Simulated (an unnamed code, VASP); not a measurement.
One calculation of LiNbO3, two programs

Contents of POSCAR:

```
LiNbO3
1.0
    2.5770834800      1.4878798400      4.6625706200
   -2.5770834800      1.4878798400      4.6625706200
    0.0000000000     -2.9757596800      4.6625706200
Li Nb O
2 2 6
Direct
    0.7054734700      0.7054734700      0.7054734700
    0.2054734700      0.2054734700      0.2054734700
    0.9875072800      0.9875072800      0.9875072800
    0.4875072800      0.4875072800      0.4875072800
    0.8824795800      0.2700917500      0.6208967100
    0.6208967100      0.8824795800      0.2700917500
    0.2700917500      0.6208967100      0.8824795800
    0.7700917500      0.3824795800      0.1208967100
    0.3824795800      0.1208967100      0.7700917500
    0.1208967100      0.7700917500      0.3824795800
```

INCAR.step1

```
SYSTEM = LiNbO3
PREC     = Accurate       ! precision mode
ENCUT    = 520            ! plane-wave cutoff, eV
ISMEAR   = 0              ! smearing method
SIGMA    = 0.1            ! smearing width, eV
LREAL    = .False.        ! projectors in reciprocal space
LASPH    = .True.         ! aspherical terms in the spheres
NELM     = 80             ! most SCF steps
NBANDS   = 45             ! bands
GGA      = PE             ! functional
ALGO     = Normal         ! electronic algorithm
EDIFF    = 1E-4           ! SCF threshold, eV
LWAVE    = .True.         ! write WAVECAR
LCHARG   = .False.        ! write CHGCAR
```

File INCAR.step2:

```
SYSTEM = LiNbO3
PREC     = Accurate       ! precision mode
ENCUT    = 520            ! plane-wave cutoff, eV
EDIFF    = 1E-7           ! SCF threshold, eV
ISMEAR   = 0              ! smearing method
SIGMA    = 0.1            ! smearing width, eV
LREAL    = .False.        ! projectors in reciprocal space
LASPH    = .True.         ! aspherical terms in the spheres
NELM     = 80             ! most SCF steps
ALGO     = Normal         ! electronic algorithm
ISIF     = 2              ! what is computed and relaxed
LWAVE    = .False.        ! write WAVECAR
LCHARG   = .False.        ! write CHGCAR
METAGGA  = R2SCAN         ! meta-GGA
LMIXTAU  = .True.       
NBANDS   = 45             ! bands
ISTART   = 1
```

File KPOINTS:

```
Automatic mesh
0
Gamma
  6 6 6
  0 0 0
```

Input for the unnamed code:

```yaml
crystal:
  lattice:
    - [2.57708348, 1.48787984, 4.66257062]
    - [-2.57708348, 1.48787984, 4.66257062]
    - [0.0, -2.97575968, 4.66257062]
  atoms:
    - { symbol: Li, position: [0.70547347, 0.70547347, 0.70547347] }
    - { symbol: Li, position: [0.20547347, 0.20547347, 0.20547347] }
    - { symbol: Nb, position: [0.98750728, 0.98750728, 0.98750728] }
    - { symbol: Nb, position: [0.48750728, 0.48750728, 0.48750728] }
    - { symbol: O, position: [0.88247958, 0.27009175, 0.62089671] }
    - { symbol: O, position: [0.62089671, 0.88247958, 0.27009175] }
    - { symbol: O, position: [0.27009175, 0.62089671, 0.88247958] }
    - { symbol: O, position: [0.77009175, 0.38247958, 0.12089671] }
    - { symbol: O, position: [0.38247958, 0.12089671, 0.77009175] }
    - { symbol: O, position: [0.12089671, 0.77009175, 0.38247958] }
basis:
  ecutwfc: 600.0
kpoints:
  mp_grid: { grid: [6, 6, 6] }
hamiltonian:
  xc: r2scan
  pseudopotentials: { kind: paw, paw: { folder: soft_1 } }
scf:
  occupations: { method: gaussian, width: 0.1 }
output:
  forces: true
  stress: true
  eigenvalues: true
```

Alike in both runs: task single point; functional r2SCAN; k mesh 6 × 6 × 6; occupations gaussian, width 0.1 eV; no spin polarisation.

```csv
,VASP,unnamed code
version,VASP 6.6.1,unnamed code
potentials or method,"VASP PAW PBE potentials, release 64 (Li_sv, Nb_sv, O)","scalar-relativistic, plane waves, PAW"
plane-wave cutoff (eV),520,600
valence electrons in the cell,68,68
```

The unnamed code gave:

```
gap on the k mesh at the Fermi level (eV) : 3.88
least direct gap on the mesh (eV)         : 3.94
rms of the force components (eV/Å)        : 0.239
```

Task: Which values does VASP return?

Result: gap on the k mesh at the Fermi level (eV): 3.87; least direct gap on the mesh (eV): 3.93; rms of the force components (eV/Å): 0.228.

VASP's potentials were made for PBE, not for r2SCAN. Atom by atom the forces differ by 0.014 eV/Å (rms over components). The functional is the same, so the differences come from potentials, cutoffs and numerics.

Noted on VASP's run: the cutoff is under 1.25 times that of the potentials, so the pressure is a little rough.

Run times:

- unnamed code: 3.5 s of wall time on 8 threads of an Intel Xeon Platinum 8488C (Sapphire Rapids), started by `dft run input.yaml --threads 8 --pin off --max-ram 24576MiB --backend cpu --events-out ev --progress --plain --runs-dir out`.

Each run was timed once on a shared host, so it is rough. A time includes anything else that the run computed. The unnamed code was a development build.
